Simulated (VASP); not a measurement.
# RbZr2Si3 (P4mm) in VASP: single point with PBE

Aim: the single point of RbZr2Si3 with PBE.

Program: VASP 6.6.1. These are calculated values, not measurements. Logs are shortened: lines on timing, memory, paths and dates and some standing lists are left out, and cuts for length are marked.

**1. The cell of the first run**

It takes space group P4mm (No. 99, tetragonal). The conventional cell has a = 3.772 Å, b = 3.772 Å, c = 10.741 Å, α = 90.00°, β = 90.00°, γ = 90.00°. Rb (site symmetry 4mm) has 5 Si at 3.45 to 3.53 Å and 4 Rb at 3.77 Å and 5 Zr at 4.37 to 4.51 Å within 4.6 Å. Zr (site symmetry 4mm) has 5 Si at 2.54 to 2.67 Å within 3.3 Å. Zr (site symmetry 4mm) has 9 Si at 2.67 to 3.37 Å within 3.5 Å. Within 3.0 Å of Si (site symmetry 4mm) lie 1 Si at 2.25 Å and 5 Zr at 2.54 to 2.67 Å. Within 3.0 Å of Si (site symmetry 4mm) lie 1 Si at 2.25 Å. Si (site symmetry 4mm) has 5 Zr at 2.67 to 2.91 Å and 1 Rb at 3.45 Å within 3.5 Å.

The cell was generated, and may not be a known phase.

**2. Single point, PBE**

The input, INCAR:

```
PREC     = Accurate       # precision mode
ENCUT    = 500            # plane-wave cutoff, eV
EDIFF    = 1E-6           # SCF threshold, eV
ISMEAR   = 0              # smearing method
SIGMA    = 0.1            # smearing width, eV
LREAL    = F              # projectors in reciprocal space
LASPH    = T              # aspherical terms in the spheres
NELM     = 120            # most SCF steps
ALGO     = Normal         # electronic algorithm
ISIF     = 2              # what is computed and relaxed
LWAVE    = F              # write WAVECAR
LCHARG   = F              # write CHGCAR
GGA      = PE             # functional
NBANDS   = 32             # bands
GGA_COMPAT= F
```

The input, KPOINTS:

```
regular mesh
0
Gamma
  4 4 2
```

The input, POSCAR:

```
RbZr2Si3
1.0
    3.7724797439      0.0000000000      0.0000000000
    0.0000000000      3.7724797439      0.0000000000
    0.0000000000      0.0000000000     10.7410827621
Rb Zr Si
1 2 3
Direct
    0.5000000000      0.5000000000      0.1854006444
    0.0000000000      0.0000000000      0.8466639078
    0.5000000000      0.5000000000      0.5925441038
    0.0000000000      0.0000000000      0.6103363659
    0.0000000000      0.0000000000      0.4012832327
    0.5000000000      0.5000000000      0.8637717554
```

Potentials or basis: VASP PAW PBE potentials, release 64 (Rb_sv, Zr_sv, Si).

Command:

```bash
> cat potpaw_PBE.64/Rb_sv/POTCAR potpaw_PBE.64/Zr_sv/POTCAR potpaw_PBE.64/Si/POTCAR > POTCAR
> mpirun -np 1 vasp_std > vasp.out
```

OUTCAR:

```text
PREC = Accurate
   ENCUT = 500
   EDIFF = 1E-6
   ISMEAR = 0
   LREAL = F
   LASPH = T
   NELM = 120
   ISIF = 2
   GGA = PE

 ion  position               nearest neighbor table
   1  0.500  0.500  0.185-   6 3.45   5 3.53   5 3.53   5 3.53   5 3.53   3 4.37   2 4.51   2 4.51
                             2 4.51   2 4.51
   2  0.000  0.000  0.847-   4 2.54   6 2.67   6 2.67   6 2.67   6 2.67   3 3.82   3 3.82   3 3.82
                             3 3.82   1 4.51   1 4.51   1 4.51   1 4.51
   3  0.500  0.500  0.593-   4 2.67   4 2.67   4 2.67   4 2.67   6 2.91   5 3.37   5 3.37   5 3.37
                             5 3.37   2 3.82   2 3.82   2 3.82   2 3.82   1 4.37
   4  0.000  0.000  0.610-   5 2.25   2 2.54   3 2.67   3 2.67   3 2.67   3 2.67
   5  0.000  0.000  0.401-   4 2.25   3 3.37   3 3.37   3 3.37   3 3.37   1 3.53   1 3.53   1 3.53
                             1 3.53
   6  0.500  0.500  0.864-   2 2.67   2 2.67   2 2.67   2 2.67   3 2.91   1 3.45

  LATTYP: Found a simple tetragonal cell.
 ALAT       =     3.7724797439
 C/A-ratio  =     2.8472207914

  Lattice vectors:

 A1 = (   3.7724797439,   0.0000000000,   0.0000000000)
 A2 = (   0.0000000000,   3.7724797439,   0.0000000000)
 A3 = (   0.0000000000,   0.0000000000,  10.7410827621)

Analysis of symmetry for initial positions (statically):
=====================================================================
 Subroutine PRICEL returns:
 Original cell was already a primitive cell.

 Routine SETGRP: Setting up the symmetry group for a
 simple tetragonal supercell.

 Subroutine GETGRP returns: Found  8 space group operations
 (whereof  8 operations were pure point group operations)
 out of a pool of 16 trial point group operations.

The static configuration has the point symmetry C_4v.

Analysis of symmetry for dynamics (positions and initial velocities):
=====================================================================
 Subroutine PRICEL returns:
 Original cell was already a primitive cell.

 Routine SETGRP: Setting up the symmetry group for a
 simple tetragonal supercell.

 Subroutine GETGRP returns: Found  8 space group operations
 (whereof  8 operations were pure point group operations)
 out of a pool of 16 trial point group operations.

The dynamic configuration has the point symmetry C_4v.

 Subroutine INISYM returns: Found  8 space group operations
 (whereof  8 operations are pure point group operations),
 and found     1 'primitive' translations

----------------------------------------------------------------------------------------

                                     Primitive cell

  volume of cell :     152.8628

  direct lattice vectors                    reciprocal lattice vectors
     3.772479744  0.000000000  0.000000000     0.265077633  0.000000000  0.000000000
     0.000000000  3.772479744  0.000000000     0.000000000  0.265077633  0.000000000
     0.000000000  0.000000000 10.741082762     0.000000000  0.000000000  0.093100484

  length of vectors
     3.772479744  3.772479744 10.741082762     0.265077633  0.265077633  0.093100484

  position of ions in fractional coordinates (direct lattice)
     0.500000000  0.500000000  0.185400644
     0.000000000  0.000000000  0.846663908
     0.500000000  0.500000000  0.592544104
     0.000000000  0.000000000  0.610336366
     0.000000000  0.000000000  0.401283233
     0.500000000  0.500000000  0.863771755

  ion indices of the primitive-cell ions
   primitive index   ion index
                 1           1
                 2           2
                 3           3
                 4           4
                 5           5
                 6           6

----------------------------------------------------------------------------------------

 KPOINTS: regular mesh

Automatic generation of k-mesh.
 Grid dimensions read from file:
 generate k-points for:    4    4    2

 Generating k-lattice:

  Cartesian coordinates                     Fractional coordinates (reciprocal lattice)
     0.066269408  0.000000000  0.000000000     0.250000000  0.000000000  0.000000000
     0.000000000  0.066269408  0.000000000     0.000000000  0.250000000  0.000000000
     0.000000000  0.000000000  0.046550242     0.000000000  0.000000000  0.500000000

  Length of vectors
     0.066269408  0.066269408  0.046550242

  Shift w.r.t. Gamma in fractional coordinates (k-lattice)
     0.000000000  0.000000000  0.000000000

 Subroutine IBZKPT returns following result:
 ===========================================

 Found     12 irreducible k-points:

 Following reciprocal coordinates:
            Coordinates               Weight
  0.000000  0.000000  0.000000      1.000000
  0.250000  0.000000  0.000000      4.000000
  0.500000  0.000000  0.000000      2.000000
  0.250000  0.250000  0.000000      4.000000
  0.500000  0.250000  0.000000      4.000000
  0.500000  0.500000  0.000000      1.000000
  0.000000  0.000000  0.500000      1.000000
  0.250000  0.000000  0.500000      4.000000
  0.500000  0.000000  0.500000      2.000000
  0.250000  0.250000  0.500000      4.000000
  0.500000  0.250000  0.500000      4.000000
  0.500000  0.500000  0.500000      1.000000
   k-points           NKPTS =     12   k-points in BZ     NKDIM =     12   number of bands    NBANDS=     32
   number of dos      NEDOS =    301   number of ions     NIONS =      6
   total plane-waves  NPLWV =  62720
   dimension x,y,z NGX =    28 NGY =   28 NGZ =   80
   dimension x,y,z NGXF=    56 NGYF=   56 NGZF=  160
   ions per type =               1   2   3
   NGX,Y,Z   is equivalent  to a cutoff of  12.34, 12.34, 12.38 a.u.
   NGXF,Y,Z  is equivalent  to a cutoff of  24.68, 24.68, 24.76 a.u.
 SYSTEM =  unknown system
   PREC   = accura    normal or accurate (medium, high low for compatibility)
   ISTART =      0    job   : 0-new  1-cont  2-samecut
   ICHARG =      2    charge: 1-file 2-atom 10-const
   ISPIN  =      1    spin polarized calculation?
   LNONCOLLINEAR =      F non collinear calculations
   LSORBIT =      F    spin-orbit coupling
   LASPH  =      T    aspherical Exc in radial PAW
   ENCUT  =  500.0 eV  36.75 Ry    6.06 a.u.   6.88  6.88 19.58*2*pi/ulx,y,z
   NELM   =    120;   NELMIN=  2; NELMDL= -5     # of ELM steps
   EDIFF  = 0.1E-05   stopping-criterion for ELM
   LREAL  =      F    real-space projection
   EDIFFG = 0.1E-04   stopping-criterion for IOM
   NSW    =      0    number of steps for IOM
   IBRION =     -1    ionic relax: 0-MD 1-quasi-New 2-CG
   NFREE  =      0    steps in history (QN), initial steepest desc. (CG)
   ISIF   =      2    stress and relaxation
   ISYM   =      2    0-nonsym 1-usesym 2-fastsym
   POTIM  = 0.5000    time-step for ionic-motion
   TEBEG  =    0.0;   TEEND  =   0.0 temperature during run
   PSTRESS=    0.0 pullay stress
   NELECT =      45.0000    total number of electrons
   NUPDOWN=      -1.0000    fix difference up-down
   EMIN   =  10.00;   EMAX   =-10.00  energy-range for DOS
   EFERMI =   0.00;   METHOD = LEGACY
   ISMEAR =     0;   SIGMA  =   0.10  broadening in eV -4-tet -1-fermi 0-gaus
   EFERMI_NEDOS =   21; number of points for ismear=-14 and -15
   IALGO  =     38    algorithm
   IMIX   =      4    mixing-type and parameters
     AMIX     =   0.40;   BMIX     =  1.00
     AMIX_MAG =   1.60;   BMIX_MAG =  1.00
  volume/ion in A,a.u.               =      25.48       171.93
  Fermi-wavevector in a.u.,A,eV,Ry     =   1.089043  2.057993 16.136710  1.186015
  Thomas-Fermi vector in A             =   2.225238
   LORBIT       =      0    0 simple, 1 ext, 2 COOP (PROOUT), +10 PAW based schemes
   GGA     = PE    functional components
   LHFCALC =     F    Hartree Fock is set to
   AEXX    =    0.0000 exact exchange contribution
   IVDW    =     0    specifies the selected vdW correction
   LEPSILON=     F    determine dielectric tensor
   LRPA    =     F    only Hartree local field effects (RPA)
 non-spin polarized calculation
 Gauss-broadening in eV      SIGMA  =   0.10
  energy-cutoff  :      500.00
  volume of cell :      152.86
 maximum number of plane-waves:      3900
 NGX is ok and might be reduce to    28

 number of electron      45.0000001 magnetization

 Free energy of the ion-electron system (eV)
  ---------------------------------------------------
  ext. energy  EPLUGINS =         0.00000000
  ---------------------------------------------------
  free energy    TOTEN  =       -35.40241424 eV

  energy without entropy =      -35.39201782  energy(sigma->0) =      -35.39721603

 E-fermi :   5.2773     XC(G=0):  -9.3178

 val. band max:        5.2333078379   @ k =   0.0000   0.0000   0.5000
 cond. band min:       5.3832578597   @ k =   0.2500   0.0000   0.5000
 fundamental gap:      0.1499500218
 Fermi energy:         5.2773106250

 k-point     1 :       0.0000    0.0000    0.0000
  band No.  band energies     occupation
      1     -43.8110      2.00000
      2     -43.3509      2.00000
      3     -22.7145      2.00000
      4     -21.8280      2.00000
      5     -21.8280      2.00000
      6     -21.8120      2.00000
[... 24 lines left out ...]
     31       8.7988      0.00000
     32       8.7988      0.00000

 k-point     2 :       0.2500    0.0000    0.0000
  band No.  band energies     occupation
      1     -43.8076      2.00000
      2     -43.3477      2.00000
      3     -22.6875      2.00000
      4     -21.8989      2.00000
      5     -21.8209      2.00000
      6     -21.8017      2.00000
[... 24 lines left out ...]
     31       8.5105      0.00000
     32       9.2603      0.00000
[... 313 lines left out ...]
     31       8.7759      0.00000
     32       9.0737      0.00000

 k-point    12 :       0.5000    0.5000    0.5000
  band No.  band energies     occupation
      1     -43.7981      2.00000
      2     -43.3384      2.00000
      3     -22.6085      2.00000
      4     -21.9362      2.00000
      5     -21.9362      2.00000
      6     -21.7769      2.00000
[... 24 lines left out ...]
     31       8.2542      0.00000
     32       8.4998      0.00000

------------------------ aborting loop because EDIFF is reached ----------------------------------------

  FORCE on cell =-STRESS in cart. coord.  units (eV):
  Direction    XX          YY          ZZ          XY          YZ          ZX
  --------------------------------------------------------------------------------------
  -------------------------------------------------------------------------------------
  Total        0.1053103      0.1053103     -0.4169610      0.0000000      0.0000000      0.0000000
  in kB        1.1037727      1.1037727     -4.3702286      0.0000000      0.0000000      0.0000000
  external PRESSURE =      -0.7208944 kB  Pullay stress =       0.0000000 kB

 VOLUME and BASIS-vectors are now :
 -----------------------------------------------------------------------------
  energy-cutoff  :      500.00
  volume of cell :      152.86
      direct lattice vectors                 reciprocal lattice vectors
     3.772479744  0.000000000  0.000000000     0.265077633  0.000000000  0.000000000
     0.000000000  3.772479744  0.000000000     0.000000000  0.265077633  0.000000000
     0.000000000  0.000000000 10.741082762     0.000000000  0.000000000  0.093100484

 POSITION                                       TOTAL-FORCE (eV/Angst)
 -----------------------------------------------------------------------------------
      1.88624      1.88624      1.99140        -0.000000     -0.000000      0.087979
      0.00000      0.00000      9.09409        -0.000000     -0.000000     -0.190024
      1.88624      1.88624      6.36457         0.000000      0.000000      0.075153
      0.00000      0.00000      6.55567        -0.000000     -0.000000      0.116754
      0.00000      0.00000      4.31022        -0.000000     -0.000000     -0.108111
      1.88624      1.88624      9.27784        -0.000000     -0.000000      0.018248
 -----------------------------------------------------------------------------------
    total drift:                                0.000000      0.000000     -0.000089

  FREE ENERGIE OF THE ION-ELECTRON SYSTEM (eV)
  ---------------------------------------------------
  free  energy   TOTEN  =       -35.4024142447 eV

  energy  without entropy=      -35.3920178179  energy(sigma->0) =      -35.39721603
```

Run time: 96 s. Hardware: 1 thread of AMD EPYC (Zen 3), shared host; peak memory 0.22 GiB.

Results:

- Free energy: -35.4024 eV
- Pressure: -0.1 GPa
- Largest force: 0.190 eV/Å
- Band gap on the k mesh: zero (an odd number of electrons rules out a gap without spin polarisation)

Forces in eV/Å, atoms in the order of the input:
```
Rb   0.000  0.000  0.088
Zr   0.000  0.000 -0.190
Zr   0.000  0.000  0.075
Si   0.000  0.000  0.117
Si   0.000  0.000 -0.108
Si   0.000  0.000  0.018
```

Levels at points of the mesh, in eV from the Fermi level:
```csv
k point,band 18,band 19,band 20,band 21,band 22,band 23,band 24,band 25,band 26,band 27
"(0.00, 0.00, 0.00)",-1.58,-0.53,-0.05,-0.05,0.30,0.30,0.45,0.86,1.48,1.48
"(0.50, 0.00, 0.00)",-2.33,-2.28,-2.13,-1.51,-1.35,0.56,1.90,1.95,2.40,2.75
"(0.50, 0.50, 0.00)",-2.13,-2.13,-1.67,-1.05,-1.05,-0.32,1.34,1.34,1.68,1.68
"(0.00, 0.00, 0.50)",-1.50,-0.54,-0.33,-0.04,-0.04,0.30,0.30,0.86,1.45,1.45
"(0.50, 0.00, 0.50)",-2.33,-2.09,-2.04,-1.59,-1.51,0.55,1.94,1.94,2.28,2.79
"(0.50, 0.50, 0.50)",-2.12,-2.12,-1.54,-1.10,-1.10,-0.47,0.91,1.52,1.52,2.15
```

Caveat: the k points lie up to 0.42 Å⁻¹ apart, too coarse for converged energies and pressures of a metal; an odd number of electrons without spin polarisation forces a metal; a magnetic or distorted state may lie lower.

The gap in the log of VASP goes by the Fermi energy; the results here count the filled bands.